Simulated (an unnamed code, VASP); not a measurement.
# One calculation of Co, two programs

```
Co
1.0
     2.49352    0.00000    0.00000
    -1.24676    2.15945    0.00000
     0.00000    0.00000    4.02778
Co
2
Cartesian
  0.0000 1.4396 1.0069
  1.2468 0.7198 3.0208
```

Alike in both runs: task single point; functional PBE; k mesh 24 × 24 × 13; occupations fermi-dirac, width 0.05 eV; collinear spin.

|  | VASP | unnamed code |
| --- | --- | --- |
| version | VASP 6.6.1 | unnamed code |
| potentials or method | VASP PAW PBE potentials, release 64 (Co) | plane waves (420 eV) with PAW, scalar-relativistic |
| plane-wave cutoff (eV) | 520 | 420 |
| valence electrons in the cell | 18 | 34 |

|  | VASP | unnamed code | unnamed code less VASP |
| --- | --- | --- | --- |
| pressure (GPa) | -0.4 | 0.4 | +0.78 |
| traceless stress, the component that is largest in VASP (GPa) | 0.02 | 0.13 | +0.115 |
| net moment per atom (μB) | 1.61 | 1.61 | +0.008 |
| size of the moment on the site where the two differ most (μB) | 1.63 | 1.69 | +0.064 |

Site moments also hang on the region over which each program counts them. The functional is the same, so the differences come from potentials, cutoffs and numerics. VASP's potentials hold 18 valence electrons a cell and the unnamed code's 34, so a difference there can come from the potentials and not from the codes.

How long it took:

- unnamed code: 63 s of wall time on 1 thread of an Intel Xeon Platinum 8259CL (Skylake/Cascade Lake), started by `dft run input.yaml --threads 1 --pin off --max-ram 3584MiB --backend cpu --events-out ev --progress --plain --runs-dir out`.

Each run was timed once on a shared host, so it is rough. A time includes anything else that the run computed. The unnamed code was a development build.
